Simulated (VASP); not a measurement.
# FePt (P4/mmm) in VASP: further runs

Runs on FePt. Level: PBE. Tasks: single point.

Everything below comes from runs of VASP 6.6.1. Logs are shortened: lines on timing, memory, paths and dates and some standing lists are left out, and cuts for length are marked.

## Step 1: The cell of the first run

It takes space group P4/mmm (No. 123, tetragonal). Conventional cell: a = 2.724 Å, b = 2.724 Å, c = 3.720 Å, α = 90.00°, β = 90.00°, γ = 90.00°. Fe (site symmetry 4/mmm) has 8 Pt at 2.68 Å and 4 Fe at 2.72 Å within 3.5 Å. Pt (site symmetry 4/mmm) has 8 Fe at 2.68 Å and 4 Pt at 2.72 Å within 3.5 Å.

## Step 2: Single point, PBE, collinear spin, zero start

INCAR

```
PREC = Accurate
ENCUT = 520
EDIFF = 1E-6
ISMEAR = -1
SIGMA = 0.05
LREAL = False
LASPH = True
NELM = 150
ALGO = Normal
ISIF = 2
LWAVE = False
LCHARG = False
ISPIN = 2
MAGMOM = 0 0
LORBIT = 11
NUPDOWN = 0.0
LMAXMIX = 4
GGA = PE
NBANDS = 20
```

KPOINTS

```
Automatic mesh
0
Gamma
  10 10 7
```

POSCAR

```
FePt
1.0
    2.7235000000      0.0000000000      0.0000000000
    0.0000000000      2.7235000000      0.0000000000
    0.0000000000      0.0000000000      3.7200000000
Fe Pt
1 1
Direct
    0.0000000000      0.0000000000      0.0000000000
    0.5000000000      0.5000000000      0.5000000000
```

Potentials or basis: VASP PAW PBE potentials, release 64 (Fe, Pt).

Launch:

```console
$ cat potpaw_PBE.64/Fe/POTCAR potpaw_PBE.64/Pt/POTCAR > POTCAR
$ mpirun -np 1 vasp_std > vasp.out
```

OUTCAR:

```text
PREC = Accurate
   ENCUT = 520
   EDIFF = 1E-6
   ISMEAR = -1
   LREAL = False
   LASPH = True
   NELM = 150
   ISIF = 2
   ISPIN = 2
   LORBIT = 11
   NUPDOWN = 0.0
   GGA = PE

 ion  position               nearest neighbor table
   1  0.000  0.000  0.000-   2 2.68   2 2.68   2 2.68   2 2.68   2 2.68   2 2.68   2 2.68   2 2.68

   2  0.500  0.500  0.500-   1 2.68   1 2.68   1 2.68   1 2.68   1 2.68   1 2.68   1 2.68   1 2.68

  LATTYP: Found a simple tetragonal cell.
 ALAT       =     2.7235000000
 C/A-ratio  =     1.3658894804

  Lattice vectors:

 A1 = (   2.7235000000,   0.0000000000,   0.0000000000)
 A2 = (   0.0000000000,   2.7235000000,   0.0000000000)
 A3 = (   0.0000000000,   0.0000000000,   3.7200000000)

Analysis of symmetry for initial positions (statically):
=====================================================================
 Subroutine PRICEL returns:
 Original cell was already a primitive cell.

 Routine SETGRP: Setting up the symmetry group for a
 simple tetragonal supercell.

 Subroutine GETGRP returns: Found 16 space group operations
 (whereof 16 operations were pure point group operations)
 out of a pool of 16 trial point group operations.

The static configuration has the point symmetry D_4h.

Analysis of symmetry for dynamics (positions and initial velocities):
=====================================================================
 Subroutine PRICEL returns:
 Original cell was already a primitive cell.

 Routine SETGRP: Setting up the symmetry group for a
 simple tetragonal supercell.

 Subroutine GETGRP returns: Found 16 space group operations
 (whereof 16 operations were pure point group operations)
 out of a pool of 16 trial point group operations.

The dynamic configuration has the point symmetry D_4h.

Analysis of structural, dynamic, and magnetic symmetry:
=====================================================================
 Subroutine PRICEL returns:
 Original cell was already a primitive cell.

 Routine SETGRP: Setting up the symmetry group for a
 simple tetragonal supercell.

 Subroutine GETGRP returns: Found 16 space group operations
 (whereof 16 operations were pure point group operations)
 out of a pool of 16 trial point group operations.

The overall configuration has the point symmetry D_4h.

[... 115 lines left out ...]
   IALGO  =     38    algorithm
   IMIX   =      4    mixing-type and parameters
     AMIX     =   0.40;   BMIX     =  1.00
     AMIX_MAG =   1.60;   BMIX_MAG =  1.00
  volume/ion in A,a.u.               =      13.80        93.10
  Fermi-wavevector in a.u.,A,eV,Ry     =   1.419819  2.683070 27.427809  2.015887
  Thomas-Fermi vector in A             =   2.540800
   LORBIT       =     11    0 simple, 1 ext, 2 COOP (PROOUT), +10 PAW based schemes
   GGA     = PE    functional components
   LHFCALC =     F    Hartree Fock is set to
   AEXX    =    0.0000 exact exchange contribution
   IVDW    =     0    specifies the selected vdW correction
   LEPSILON=     F    determine dielectric tensor
   LRPA    =     F    only Hartree local field effects (RPA)
 spin polarized calculation
  energy-cutoff  :      520.00
  volume of cell :       27.59
 maximum number of plane-waves:       758
   NGX = 11   NGY = 11   NGZ = 13

 number of electron      17.9999999 magnetization       0.0000000

 number of electron      17.9999999 magnetization      -0.0000000

 Free energy of the ion-electron system (eV)
  ---------------------------------------------------
  ext. energy  EPLUGINS =         0.00000000
  ---------------------------------------------------
  free energy    TOTEN  =       -14.07753698 eV

  energy without entropy =      -14.04181998  energy(sigma->0) =      -14.05967848

 E-fermi :   8.5292     XC(G=0): -13.1014

 val. band max:        8.5289426523   @ k =   0.1000   0.1000   0.4286
 cond. band min:       8.5351806374   @ k =   0.5000   0.2000   0.0000
 fundamental gap:      0.0062379851
 Fermi energy:         8.5291594960

 spin component 1

 k-point     1 :       0.0000    0.0000    0.0000
  band No.  band energies     occupation
      1      -0.8835      1.00000
      2       2.4028      1.00000
      3       2.5119      1.00000
      4       5.6796      1.00000
      5       5.6796      1.00000
      6       6.9077      1.00000
[... 541 lines left out ...]
     19      31.7390      0.00000
     20      32.0088      0.00000

 [... further k-points ...]

 spin component 2

 k-point     1 :       0.0000    0.0000    0.0000
  band No.  band energies     occupation
      1      -0.8835      1.00000
      2       2.4028      1.00000
      3       2.5119      1.00000
      4       5.6796      1.00000
      5       5.6796      1.00000
      6       6.9077      1.00000
[... 541 lines left out ...]
     19      31.7390      0.00000
     20      32.0088      0.00000

 [... further k-points ...]

------------------------ aborting loop because EDIFF is reached ----------------------------------------

  FORCE on cell =-STRESS in cart. coord.  units (eV):
  Direction    XX          YY          ZZ          XY          YZ          ZX
  --------------------------------------------------------------------------------------
  -------------------------------------------------------------------------------------
  Total       -2.5024927     -2.5024927     -1.8730091      0.0000000      0.0000000      0.0000000
  in kB     -145.3067226   -145.3067226   -108.7558874      0.0000000      0.0000000      0.0000000
  external PRESSURE =    -133.1231109 kB  Pullay stress =       0.0000000 kB

 VOLUME and BASIS-vectors are now :
 -----------------------------------------------------------------------------
  energy-cutoff  :      520.00
  volume of cell :       27.59
      direct lattice vectors                 reciprocal lattice vectors
     2.723500000  0.000000000  0.000000000     0.367174592  0.000000000  0.000000000
     0.000000000  2.723500000  0.000000000     0.000000000  0.367174592  0.000000000
     0.000000000  0.000000000  3.720000000     0.000000000  0.000000000  0.268817204

 POSITION                                       TOTAL-FORCE (eV/Angst)
 -----------------------------------------------------------------------------------
      0.00000      0.00000      0.00000         0.000000      0.000000      0.000000
      1.36175      1.36175      1.86000         0.000000      0.000000      0.000000
 -----------------------------------------------------------------------------------
    total drift:                               -0.000000      0.000000      0.000000

  FREE ENERGIE OF THE ION-ELECTRON SYSTEM (eV)
  ---------------------------------------------------
  free  energy   TOTEN  =       -14.0775369840 eV

  energy  without entropy=      -14.0418199799  energy(sigma->0) =      -14.05967848

 total charge

# of ion       s       p       d       tot
------------------------------------------
    1        0.396   0.432   6.233   7.061
    2        0.713   0.671   7.946   9.330
--------------------------------------------------
tot          1.108   1.103  14.179  16.391

 magnetization (x)

# of ion       s       p       d       tot
------------------------------------------
    1       -0.000  -0.000  -0.000  -0.000
    2        0.000  -0.000   0.000   0.000
--------------------------------------------------
tot          0.000  -0.000   0.000   0.000
```

stdout:

```text
POSCAR found type information on POSCAR FePt
 POSCAR found :  2 types and       2 ions
 scaLAPACK will be used
 LDA part: xc-table for (Slater+PW92), standard interpolation
 POSCAR, INCAR and KPOINTS ok, starting setup
 FFT: planning ... GRIDC
 FFT: planning ... GRID_SOFT
 FFT: planning ... GRID
 WAVECAR not read
 entering main loop
```

Wall time 55 s (1 thread of Intel Xeon 8481C, shared host); peak memory 0.2 GiB.

What came out:

| Quantity | Value |
| --- | --- |
| Free energy | -14.0775 eV |
| Pressure | -13.3 GPa |
| Net moment | 0.00 μB per cell |
| Valence electrons inside the program's atomic spheres | Fe 7.06; Pt 9.33 |

Stress tensor (GPa, compression positive):
```
-14.53   0.00   0.00
  0.00 -14.53   0.00
  0.00   0.00 -10.88
```

Caveat: the cell stands under tension; spin-orbit coupling is left out, which moves the levels of the heavy elements; the total moment is fixed, so each spin has its own Fermi level.

## Step 3: Single point, PBE, collinear spin, ferromagnetic start

INCAR

```
ALGO = Normal
EDIFF = 1E-6
ENCUT = 520
GGA = PE
ISIF = 2
ISMEAR = -1
ISPIN = 2
LASPH = T
LCHARG = F
LMAXMIX = 4
LORBIT = 11
LREAL = F
LWAVE = F
MAGMOM = 0.81 -0.01
NBANDS = 20
NELM = 150
NUPDOWN = 0.7
PREC = Accurate
SIGMA = 0.05
```

KPOINTS

```
k-points
0
Gamma
  10 10 7
```

POSCAR is that of step 2.

Potentials or basis: VASP PAW PBE potentials, release 64 (Fe, Pt).

Launch:

```console
$ cat potpaw_PBE.64/Fe/POTCAR potpaw_PBE.64/Pt/POTCAR > POTCAR
$ mpirun -np 1 vasp_std > vasp.out
```

Wall time 63 s (1 thread of Intel Xeon 8481C, shared host); peak memory 0.2 GiB.

Results (log left out):

| Property | Result |
| --- | --- |
| Free energy | -14.1284 eV |
| Pressure | -11.9 GPa |
| Net moment | 0.70 μB per cell |
| Site moments | Fe +0.73; Pt -0.03 μB |
| Valence electrons inside the program's atomic spheres | Fe 7.05; Pt 9.34 |

Stress tensor (GPa, compression positive):
```
-13.54   0.00   0.00
  0.00 -13.54   0.00
  0.00   0.00  -8.58
```

Caveat: the cell stands under tension; spin-orbit coupling is left out, which moves the levels of the heavy elements; the total moment is fixed, so each spin has its own Fermi level and the state may be an excited one.
